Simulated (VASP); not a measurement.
# CdS (Fm-3m) in VASP: further runs

CdS is run at these levels: PBE0, HSE06; tasks: single point.

Program: VASP 6.6.1. These are calculated values, not measurements. Logs are shortened: lines on timing, memory, paths and dates and some standing lists are left out, and cuts for length are marked.

## (1) The cell of the first run

It takes space group Fm-3m (No. 225, cubic). The conventional cell has a = 5.454 Å, b = 5.454 Å, c = 5.454 Å, α = 90.00°, β = 90.00°, γ = 90.00°. Within 3.6 Å of Cd (site symmetry m-3m) lie 6 S at 2.73 Å. S (site symmetry m-3m) has 6 Cd at 2.73 Å within 3.6 Å.

## (2) Single point, PBE0

POSCAR reads:

```
CdS
1.0
    0.0000000000      2.7267765870      2.7267765870
    2.7267765870      0.0000000000      2.7267765870
    2.7267765870      2.7267765870      0.0000000000
Cd S
1 1
Direct
    0.0000000000      0.0000000000      0.0000000000
    0.5000000000      0.5000000000      0.5000000000
```

INCAR.step1 reads:

```
SYSTEM = CdS
ALGO = Normal
EDIFF = 1E-5
ENCUT = 520
GGA = PE
ISIF = 2
ISMEAR = 0
LASPH = .True.
LCHARG = .False.
LREAL = .False.
LWAVE = .True.
NBANDS = 16
NELM = 80
PREC = Accurate
SIGMA = 0.01
```

INCAR.step2 reads:

```
SYSTEM = CdS
AEXX = 0.25
ALGO = Normal
EDIFF = 1E-7
ENCUT = 520
GGA = PE
ISIF = 2
ISMEAR = 0
ISTART = 1
LASPH = .True.
LCHARG = .False.
LHFCALC = .True.
LREAL = .False.
LWAVE = .False.
NBANDS = 16
NELM = 80
PREC = Accurate
PRECFOCK = Normal
SIGMA = 0.01
```

KPOINTS reads:

```
k-points
0
Gamma
  6 6 6
  0 0 0
```

Potentials or basis: VASP PAW PBE potentials, release 64 (Cd, S).

Started as:

```bash
$ cat potpaw_PBE.64/Cd/POTCAR potpaw_PBE.64/S/POTCAR > POTCAR
$ cp INCAR.step1 INCAR
$ mpirun -np 1 vasp_std > vasp.out
$ cp INCAR.step2 INCAR
$ mpirun -np 1 vasp_std > vasp.out
```

OUTCAR:

```text
SYSTEM = CdS
   AEXX = 0.25
   EDIFF = 1E-7
   ENCUT = 520
   GGA = PE
   ISIF = 2
   ISMEAR = 0
   ISTART = 1
   LASPH = .True.
   LHFCALC = .True.
   LREAL = .False.
   NELM = 80
   PREC = Accurate
   PRECFOCK = Normal

 ion  position               nearest neighbor table
   1  0.000  0.000  0.000-   2 2.73   2 2.73   2 2.73   2 2.73   2 2.73   2 2.73
   2  0.500  0.500  0.500-   1 2.73   1 2.73   1 2.73   1 2.73   1 2.73   1 2.73

  LATTYP: Found a face centered cubic cell.
 ALAT       =     5.4535531740

  Lattice vectors:

 A1 = (   0.0000000000,   2.7267765870,   2.7267765870)
 A2 = (   2.7267765870,   0.0000000000,   2.7267765870)
 A3 = (   2.7267765870,   2.7267765870,   0.0000000000)

Analysis of symmetry for initial positions (statically):
=====================================================================
 Subroutine PRICEL returns:
 Original cell was already a primitive cell.

 Routine SETGRP: Setting up the symmetry group for a
 face centered cubic supercell.

 Subroutine GETGRP returns: Found 48 space group operations
 (whereof 48 operations were pure point group operations)
 out of a pool of 48 trial point group operations.

The static configuration has the point symmetry O_h .

Analysis of symmetry for dynamics (positions and initial velocities):
=====================================================================
 Subroutine PRICEL returns:
 Original cell was already a primitive cell.

 Routine SETGRP: Setting up the symmetry group for a
 face centered cubic supercell.

 Subroutine GETGRP returns: Found 48 space group operations
 (whereof 48 operations were pure point group operations)
 out of a pool of 48 trial point group operations.

The dynamic configuration has the point symmetry O_h .

 Subroutine INISYM returns: Found 48 space group operations
 (whereof 48 operations are pure point group operations),
 and found     1 'primitive' translations

----------------------------------------------------------------------------------------

                                     Primitive cell

  volume of cell :      40.5489

  direct lattice vectors                    reciprocal lattice vectors
     0.000000000  2.726776587  2.726776587    -0.183366691  0.183366691  0.183366691
     2.726776587  0.000000000  2.726776587     0.183366691 -0.183366691  0.183366691
     2.726776587  2.726776587  0.000000000     0.183366691  0.183366691 -0.183366691

  length of vectors
[... 82 lines left out ...]
   TEBEG  =    0.0;   TEEND  =   0.0 temperature during run
   PSTRESS=    0.0 pullay stress
   NELECT =      18.0000    total number of electrons
   NUPDOWN=      -1.0000    fix difference up-down
   EMIN   =  10.00;   EMAX   =-10.00  energy-range for DOS
   EFERMI =   0.00;   METHOD = LEGACY
   ISMEAR =     0;   SIGMA  =   0.01  broadening in eV -4-tet -1-fermi 0-gaus
   EFERMI_NEDOS =   21; number of points for ismear=-14 and -15
   IALGO  =     38    algorithm
   IMIX   =      1    mixing-type and parameters
     AMIX     =   0.40;   BMIX     =  1.00
     AMIX_MAG =   1.60;   BMIX_MAG =  1.00
  volume/ion in A,a.u.               =      20.27       136.82
  Fermi-wavevector in a.u.,A,eV,Ry     =   1.248838  2.359962 21.219597  1.559596
  Thomas-Fermi vector in A             =   2.382906
   LORBIT       =      0    0 simple, 1 ext, 2 COOP (PROOUT), +10 PAW based schemes
   GGA     = PE    functional components
   LHFCALC =     T    Hartree Fock is set to
   PRECFOCK=normal    Normal, Fast or Accurate (Low or Medium for compatibility)
   ENCUT4O =  -1.0   cutoff for four orbital integrals eV
   NKREDX  =     1    reduce k-point grid by
   NKREDY  =     1    reduce k-point grid by
   NKREDZ  =     1    reduce k-point grid by
   AEXX    =    0.2500 exact exchange contribution
   HFSCREEN=    0.0000 screening length (either q_TF or 0.3 A-1)
   HFSCREENC=   0.0000 screening length for correlation (either q_TF or 0.3 A-1)
   ENCUTFOCK=  -1.0 apply spherical cutoff to Coloumb kernel
   IVDW    =     0    specifies the selected vdW correction
   LEPSILON=     F    determine dielectric tensor
   LRPA    =     F    only Hartree local field effects (RPA)
 non-spin polarized calculation
 Gauss-broadening in eV      SIGMA  =   0.01
  energy-cutoff  :      520.00
  volume of cell :       40.55
 maximum number of plane-waves:      1113
 NGX is ok and might be reduce to    30

 number of electron      18.0000003 magnetization

 Free energy of the ion-electron system (eV)
  ---------------------------------------------------
  ext. energy  EPLUGINS =         0.00000000
  ---------------------------------------------------
  free energy    TOTEN  =        -7.92092948 eV

  energy without entropy =       -7.92092948  energy(sigma->0) =       -7.92092948

 E-fermi :   2.0462     XC(G=0):  -8.2349

 val. band max:        2.0012126993   @ k =   0.5000   0.0000   0.0000
 cond. band min:       3.9147944386   @ k =   0.5000   0.5000   0.0000
 fundamental gap:      1.9135817394
 Fermi energy:         2.0462044250

 k-point     1 :       0.0000    0.0000    0.0000
  band No.  band energies     occupation
      1     -12.1780      2.00000
      2      -6.8993      2.00000
      3      -6.8993      2.00000
      4      -6.8725      2.00000
      5      -6.8725      2.00000
      6      -6.8725      2.00000
[... 281 lines left out ...]
      3      -6.9570      2.00000
      4      -6.7489      2.00000
      5      -6.5982      2.00000
      6      -5.9779      2.00000
[... 8 lines left out ...]
     15      18.1488      0.00000
     16      19.0087      0.00000

------------------------ aborting loop because EDIFF is reached ----------------------------------------

  FORCE on cell =-STRESS in cart. coord.  units (eV):
  Direction    XX          YY          ZZ          XY          YZ          ZX
  --------------------------------------------------------------------------------------
  -------------------------------------------------------------------------------------
  Total        0.0597552      0.0597552      0.0597552     -0.0000000      0.0000000      0.0000000
  in kB        2.3610628      2.3610628      2.3610628     -0.0000000      0.0000000      0.0000000
  external PRESSURE =       2.3610628 kB  Pullay stress =       0.0000000 kB

 VOLUME and BASIS-vectors are now :
 -----------------------------------------------------------------------------
  energy-cutoff  :      520.00
  volume of cell :       40.55
      direct lattice vectors                 reciprocal lattice vectors
     0.000000000  2.726776587  2.726776587    -0.183366691  0.183366691  0.183366691
     2.726776587  0.000000000  2.726776587     0.183366691 -0.183366691  0.183366691
     2.726776587  2.726776587  0.000000000     0.183366691  0.183366691 -0.183366691

 POSITION                                       TOTAL-FORCE (eV/Angst)
 -----------------------------------------------------------------------------------
      0.00000      0.00000      0.00000        -0.000000     -0.000000      0.000000
      2.72678      2.72678      2.72678         0.000000      0.000000      0.000000
 -----------------------------------------------------------------------------------
    total drift:                               -0.000000      0.000000     -0.000000

  FREE ENERGIE OF THE ION-ELECTRON SYSTEM (eV)
  ---------------------------------------------------
  free  energy   TOTEN  =        -7.9209294818 eV

  energy  without entropy=       -7.9209294818  energy(sigma->0) =       -7.92092948
```

OUTCAR.step1:

```text
SYSTEM = CdS
   EDIFF = 1E-5
   ENCUT = 520
   GGA = PE
   ISIF = 2
   ISMEAR = 0
[... 516 lines left out ...]
      0.00000      0.00000      0.00000         0.000000      0.000000     -0.000000
      2.72678      2.72678      2.72678         0.000000      0.000000      0.000000
 -----------------------------------------------------------------------------------
    total drift:                               -0.000000      0.000000      0.000000

  FREE ENERGIE OF THE ION-ELECTRON SYSTEM (eV)
  ---------------------------------------------------
  free  energy   TOTEN  =        -5.8624740333 eV

  energy  without entropy=       -5.8624740333  energy(sigma->0) =       -5.86247403
```

OSZICAR.step1:

```text
N       E                     dE             d eps       ncg     rms          rms(c)
DAV:   1     0.109238428177E+03    0.10924E+03   -0.94251E+03   512   0.107E+03
DAV:   2    -0.259213645718E+01   -0.11183E+03   -0.10436E+03   648   0.256E+02
DAV:   3    -0.642314806868E+01   -0.38310E+01   -0.38267E+01   624   0.498E+01
DAV:   4    -0.644037865306E+01   -0.17231E-01   -0.17229E-01   640   0.341E+00
DAV:   5    -0.644054048129E+01   -0.16183E-03   -0.16183E-03   632   0.313E-01    0.764E+00
DAV:   6    -0.588949137243E+01    0.55105E+00   -0.85089E-01   696   0.116E+01    0.638E+00
DAV:   7    -0.586338888790E+01    0.26102E-01   -0.17292E-01   600   0.297E+00    0.331E+00
DAV:   8    -0.586260574021E+01    0.78315E-03   -0.18726E-02   592   0.171E+00    0.306E-01
DAV:   9    -0.586240718486E+01    0.19856E-03   -0.16048E-03   608   0.579E-01    0.677E-02
DAV:  10    -0.586245268765E+01   -0.45503E-04   -0.18958E-04   608   0.144E-01    0.561E-02
DAV:  11    -0.586247831578E+01   -0.25628E-04   -0.40069E-05   600   0.684E-02    0.141E-02
DAV:  12    -0.586247403333E+01    0.42825E-05   -0.12768E-05   432   0.467E-02
   1 F= -.58624740E+01 E0= -.58624740E+01  d E =-.161258E-13
```

Run time: 58 min. Hardware: 1 thread of AMD EPYC 7R13 (Zen 3), shared host; peak memory 0.16 GiB.

Results:

* Free energy: -7.9209 eV
* Pressure: 0.2 GPa
* Band gap on the k mesh: 1.91 eV (least direct gap 3.42 eV)

Levels at points of the mesh, in eV from the valence-band top:
```tsv
k point	band 6	band 7	band 8	band 9	band 10	band 11	band 12	band 13
(0.00, 0.00, 0.00)	-8.87	-0.77	-0.77	-0.77	2.66	11.12	11.12	11.12
(0.50, 0.00, 0.00)	-8.67	-5.36	0.00	0.00	5.14	7.75	7.75	9.25
(0.50, 0.50, 0.00)	-7.81	-4.70	-2.33	-2.33	1.91	7.65	12.13	13.67
```

Caveat: the structure was generated, so it needn't be the stable form of CdS; the PAW data sets were made with another functional, which shifts forces and pressure a little.

## (3) Single point, HSE06, non-collinear spin, zero start, spin-orbit coupling

POSCAR is that of step 2.

INCAR.step1 reads:

```
ALGO     = Normal         # electronic algorithm
EDIFF    = 1E-5           # SCF threshold, eV
ENCUT    = 520            # plane-wave cutoff, eV
GGA      = PE             # functional
GGA_COMPAT= False        
ISIF     = 2              # what is computed and relaxed
ISMEAR   = -1             # smearing method
LASPH    = True           # aspherical terms in the spheres
LCHARG   = False          # write CHGCAR
LORBIT   = 11             # projections on sites
LORBMOM  = True         
LREAL    = False          # projectors in reciprocal space
LSORBIT  = True           # spin-orbit coupling
LWAVE    = True           # write WAVECAR
MAGMOM   = 0 0 0 0 0 0    # initial moments
NBANDS   = 30             # bands
NELM     = 150            # most SCF steps
PREC     = Accurate       # precision mode
SIGMA    = 0.02           # smearing width, eV
```

INCAR.step2 reads:

```
ALGO     = Normal         # electronic algorithm
EDIFF    = 1E-6           # SCF threshold, eV
ENCUT    = 520            # plane-wave cutoff, eV
GGA      = PE             # functional
GGA_COMPAT= False        
HFSCREEN = 0.2079         # screening, 1/A
ISIF     = 2              # what is computed and relaxed
ISMEAR   = -1             # smearing method
ISTART   = 1            
LASPH    = True           # aspherical terms in the spheres
LCHARG   = False          # write CHGCAR
LHFCALC  = True           # exact exchange
LORBIT   = 11             # projections on sites
LORBMOM  = True         
LREAL    = False          # projectors in reciprocal space
LSORBIT  = True           # spin-orbit coupling
LWAVE    = False          # write WAVECAR
MAGMOM   = 0 0 0 0 0 0    # initial moments
NBANDS   = 30             # bands
NELM     = 150            # most SCF steps
PREC     = Accurate       # precision mode
PRECFOCK = Normal       
SIGMA    = 0.02           # smearing width, eV
```

KPOINTS reads:

```
k-points
0
Gamma
  4 4 4
```

Potentials or basis: VASP PAW PBE potentials, release 64 (Cd, S).

Started as:

```bash
$ cat potpaw_PBE.64/Cd/POTCAR potpaw_PBE.64/S/POTCAR > POTCAR
$ cp INCAR.step1 INCAR
$ mpirun -np 1 vasp_ncl > vasp.out
$ cp INCAR.step2 INCAR
$ mpirun -np 1 vasp_ncl > vasp.out
```

Wall time 60 min (1 thread of AMD EPYC 7R43 (Zen 3), shared host); peak memory 0.36 GiB.

The run converged. Its results:

* Free energy: -7.3162 eV
* Pressure: 0.7 GPa
* Net moment: 0.00 μB per cell
* Valence electrons inside the program's atomic spheres: Cd 10.21; S 3.75

Moments on the atoms (μB; x, y, z):
```
Cd  0.00 0.00 0.00
S   0.00 0.00 0.00
```

Caveat: the k points lie up to 0.50 Å⁻¹ apart; the structure was generated, so it needn't be the stable form of CdS; the PAW data sets were made with another functional, which shifts forces and pressure a little.
